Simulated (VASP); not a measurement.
Input of a VASP 6.6.1 run:

INCAR

```
  ALGO = Normal
  EDIFF = 1E-6
  ENCUT = 520
  ISIF = 2
  ISMEAR = -1
  LASPH = True
  LCHARG = False
  LREAL = False
  LWAVE = False
  NBANDS = 21
  NELM = 100
  PREC = Accurate
  SIGMA = 0.1
```

KPOINTS

```
k-points
0
Gamma
  20 20 20
```

Contents of POSCAR:

```
Ru
1.0
   -1.9916267842      1.9916267842      1.0694528736
    1.9916267842     -1.9916267842      1.0694528736
    1.9916267842      1.9916267842     -1.0694528736
Ru
2
Direct
   -0.3750000000     -0.1250000000     -0.2500000000
    0.3750000000      0.1250000000      0.2500000000
```

Potentials or basis: VASP PAW LDA potentials, release 64 (Ru_pv).

Launch:

```sh
$ cat potpaw_LDA.64/Ru_pv/POTCAR > POTCAR
$ mpirun -np 1 vasp_std > vasp.out
```

Task: Predict the band gap on the k mesh.

Result: Zero (bands 14 and 15 overlap by 3.76 eV).

Task: Predict the pressure.

Result: 526.3 GPa.

Stress tensor (GPa, compression positive):
```
527.77   0.00   0.00
  0.00 527.77   0.00
  0.00   0.00 523.34
```

Caveat: the cell stands under pressure; an empty level that is flat over the whole mesh can mark a ghost state of the potentials, or a narrow d or f band.

The LDA single point behind this (2 atoms in its input) took 1.8 min of wall time on one MPI rank of AMD EPYC 9R45 (Zen 5). The machine was shared with other jobs, which can slow a run.
